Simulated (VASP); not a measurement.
# Be (P6_3/mmc) in VASP: notebook, part 2 of 2

VASP 6.6.1. The steps go on from the part before.

## 3. Relaxation of cell and atoms, PBEsol

This run uses another cell than the first one, of 7.83 Å³/atom.

Contents of INCAR:

```
ALGO = Normal
EDIFF = 1E-7
EDIFFG = -0.01
ENCUT = 600
GGA = PS
GGA_COMPAT = F
IBRION = 2
ISIF = 3
ISMEAR = 0
LASPH = T
LCHARG = F
LREAL = F
LWAVE = F
NELM = 120
NELMIN = 4
NSW = 80
PREC = Accurate
SIGMA = 0.1
```

Contents of KPOINTS:

```
k-points
0
Gamma
  24 24 12
```

Contents of POSCAR:

```
Be
1.0
    2.2563331810      0.0000000000      0.0000000000
   -1.1281665905      1.9540418542      0.0000000000
    0.0000000000      0.0000000000      3.5532479622
Be
2
Direct
    0.3333333333      0.6666666667      0.2500000000
    0.6666666667      0.3333333333      0.7500000000
```

Potentials or basis: VASP PAW PBE potentials, release 64 (Be).

The run is started by

```
$ cat potpaw_PBE.64/Be/POTCAR > POTCAR
$ mpirun -np 1 vasp_std > vasp.out
```

OUTCAR:

```text
EDIFF = 1E-7
   EDIFFG = -0.01
   ENCUT = 600
   GGA = PS
   IBRION = 2
   ISIF = 3
   ISMEAR = 0
   LASPH = T
   LREAL = F
   NELM = 120
   NELMIN = 4
   NSW = 80
   PREC = Accurate

 ion  position               nearest neighbor table
   1  0.333  0.667  0.250-   2 2.20   2 2.20   2 2.20   2 2.20   2 2.20   2 2.20
   2  0.667  0.333  0.750-   1 2.20   1 2.20   1 2.20   1 2.20   1 2.20   1 2.20

  LATTYP: Found a hexagonal cell.
 ALAT       =     2.2563331810
 C/A-ratio  =     1.5747886846

  Lattice vectors:

 A1 = (   2.2563331810,   0.0000000000,   0.0000000000)
 A2 = (  -1.1281665905,   1.9540418542,   0.0000000000)
 A3 = (   0.0000000000,   0.0000000000,   3.5532479622)

Analysis of symmetry for initial positions (statically):
=====================================================================
 Subroutine PRICEL returns:
 Original cell was already a primitive cell.

 Routine SETGRP: Setting up the symmetry group for a
 hexagonal supercell.

 Subroutine GETGRP returns: Found 24 space group operations
 (whereof 12 operations were pure point group operations)
 out of a pool of 24 trial point group operations.

The static configuration has the point symmetry D_3d.
 The point group associated with its full space group is D_6h.

Analysis of symmetry for dynamics (positions and initial velocities):
=====================================================================
 Subroutine PRICEL returns:
 Original cell was already a primitive cell.

 Routine SETGRP: Setting up the symmetry group for a
 hexagonal supercell.

 Subroutine GETGRP returns: Found 24 space group operations
 (whereof 12 operations were pure point group operations)
 out of a pool of 24 trial point group operations.

The dynamic configuration has the point symmetry D_3d.
 The point group associated with its full space group is D_6h.

 Subroutine INISYM returns: Found 24 space group operations
[... 167 lines left out ...]

 POSITION                                       TOTAL-FORCE (eV/Angst)
 -----------------------------------------------------------------------------------
     -0.00000      1.30269      0.88831         0.000000      0.000000      0.000000
      1.12817      0.65135      2.66494        -0.000000      0.000000      0.000000
 -----------------------------------------------------------------------------------
    total drift:                                0.000000     -0.000000      0.000000

  FREE ENERGIE OF THE ION-ELECTRON SYSTEM (eV)
  ---------------------------------------------------
  free  energy   TOTEN  =        -7.9948391763 eV

  energy  without entropy=       -7.9937710052  energy(sigma->0) =       -7.99430509

--------------------------------------- Ionic step        2  -------------------------------------------

 number of electron       4.0000000 magnetization

 Free energy of the ion-electron system (eV)
  ---------------------------------------------------
  ext. energy  EPLUGINS =         0.00000000
  ---------------------------------------------------
  free energy    TOTEN  =        -7.99491811 eV

  energy without entropy =       -7.99385137  energy(sigma->0) =       -7.99438474

 E-fermi :   7.0191     XC(G=0): -10.6280

 val. band max:        7.0123078363   @ k =   0.2917   0.2917   0.0000
 cond. band min:       7.0653682133   @ k =   0.2500   0.2083   0.0833
 fundamental gap:      0.0530603770
 Fermi energy:         7.0190991062

 k-point     1 :       0.0000    0.0000    0.0000
  band No.  band energies     occupation
      1      -4.3117      2.00000
      2       2.5852      2.00000
      3       8.2150      0.00000
      4      23.1326      0.00000
      5      23.1326      0.00000
      6      25.9913      0.00000
[... 199 lines left out ...]
 k-point    24 :       0.4583    0.0417    0.0000
  band No.  band energies     occupation
      1       1.9060      2.00000
      2       4.1349      2.00000
      3      10.5692      0.00000
      4      13.8056      0.00000
      5      13.8186      0.00000
      6      15.4988      0.00000

 [... further k-points ...]
[... 5 lines left out ...]
  --------------------------------------------------------------------------------------
  -------------------------------------------------------------------------------------
  Total        0.0079808      0.0079808      0.0005824      0.0000000      0.0000000      0.0000000
  in kB        0.8135913      0.8135913      0.0593688      0.0000000      0.0000000      0.0000000
  external PRESSURE =       0.5621838 kB  Pullay stress =       0.0000000 kB

 VOLUME and BASIS-vectors are now :
 -----------------------------------------------------------------------------
  energy-cutoff  :      600.00
  volume of cell :       15.72
      direct lattice vectors                 reciprocal lattice vectors
     2.258924555  0.000000000  0.000000000     0.442688534  0.255586344  0.000000000
    -1.129462278  1.956286050 -0.000000000     0.000000000  0.511172689  0.000000000
     0.000000000 -0.000000000  3.556432490     0.000000000  0.000000000  0.281180650

 POSITION                                       TOTAL-FORCE (eV/Angst)
 -----------------------------------------------------------------------------------
     -0.00000      1.30419      0.88911         0.000000      0.000000      0.000000
      1.12946      0.65210      2.66732        -0.000000     -0.000000      0.000000
 -----------------------------------------------------------------------------------
    total drift:                                0.000000     -0.000000      0.000000

  FREE ENERGIE OF THE ION-ELECTRON SYSTEM (eV)
  ---------------------------------------------------
  free  energy   TOTEN  =        -7.9949181081 eV

  energy  without entropy=       -7.9938513711  energy(sigma->0) =       -7.99438474

 reached required accuracy - stopping structural energy minimisation
```

OSZICAR:

```text
N       E                     dE             d eps       ncg     rms          rms(c)
DAV:   1    -0.210544650985E+01   -0.21054E+01   -0.19315E+03  5136   0.614E+02
DAV:   2    -0.798490684263E+01   -0.58795E+01   -0.55729E+01  7740   0.726E+01
DAV:   3    -0.802804827716E+01   -0.43141E-01   -0.43045E-01  6924   0.552E+00
DAV:   4    -0.802809504451E+01   -0.46767E-04   -0.46767E-04  7368   0.170E-01
DAV:   5    -0.802809508227E+01   -0.37758E-07   -0.36843E-07  6888   0.259E-03    0.125E+00
DAV:   6    -0.800463352076E+01    0.23462E-01   -0.26854E-03  5736   0.776E-01    0.763E-01
DAV:   7    -0.799484041075E+01    0.97931E-02   -0.37882E-03  5826   0.797E-01    0.147E-02
DAV:   8    -0.799483852194E+01    0.18888E-05   -0.14184E-05  7968   0.374E-02    0.622E-03
DAV:   9    -0.799483919418E+01   -0.67224E-06   -0.46666E-07  6294   0.649E-03    0.528E-04
DAV:  10    -0.799483917628E+01    0.17899E-07   -0.87898E-10  4986   0.255E-04
   1 F= -.79948392E+01 E0= -.79943051E+01  d E =-.799484E+01
       N       E                     dE             d eps       ncg     rms          rms(c)
DAV:   1    -0.799492093306E+01   -0.81739E-04   -0.28343E-04  5928   0.219E-01    0.688E-03
DAV:   2    -0.799491959363E+01    0.13394E-05   -0.41887E-07  7944   0.730E-03    0.426E-03
DAV:   3    -0.799491810317E+01    0.14905E-05   -0.19178E-07  5886   0.742E-03    0.154E-04
DAV:   4    -0.799491810814E+01   -0.49668E-08   -0.85428E-10  3510   0.324E-04
   2 F= -.79949181E+01 E0= -.79943847E+01  d E =-.789319E-04
```

CONTCAR:

```text
Be
   1.00000000000000
     2.2589245550382047    0.0000000000000000    0.0000000000000000
    -1.1294622775191023    1.9562860499479726   -0.0000000000000000
     0.0000000000000000   -0.0000000000000000    3.5564324895365425
  Be
     2
Direct
     0.3333333332999970    0.6666666667000030    0.2500000000000000
     0.6666666667000030    0.3333333332999970    0.7500000000000000

  0.00000000E+00  0.00000000E+00  0.00000000E+00
  0.00000000E+00  0.00000000E+00  0.00000000E+00
```

It took 35 s on 1 thread of Intel Xeon 8481C, shared host; peak memory 0.16 GiB.

Results:

```yaml
Free_energy: -7.9949 eV
Relaxed_volume: 7.86 Å³/atom
Relaxed_cell: a = 2.259 Å, b = 2.259 Å, c = 3.556 Å, α = 90.00°, β = 90.00°, γ = 120.00°
Space_group_after_relaxing_to_0.1_Å: P6_3/mmc (No. 194)
Energy_gained_by_relaxing: 0.0 meV/atom
Ionic_steps: 2
Pressure_after_relaxing: 0.1 GPa
Band_gap_on_the_k_mesh: zero (bands 2 and 3 overlap by 2.08 eV)
```

Final structure:
```yaml
crystal:
  lattice:
    - [2.25892, 0.00000, 0.00000]
    - [-1.12946, 1.95629, 0.00000]
    - [0.00000, 0.00000, 3.55643]
  atoms:
    - { symbol: Be, position: [0.33333, 0.66667, 0.25000] }
    - { symbol: Be, position: [0.66667, 0.33333, 0.75000] }
```

Caveat: the PAW data sets were made with another functional, which shifts forces and pressure a little. Zero-point motion and thermal expansion aren't in these numbers.

The gap in the log of VASP goes by the Fermi energy; the results here count the filled bands.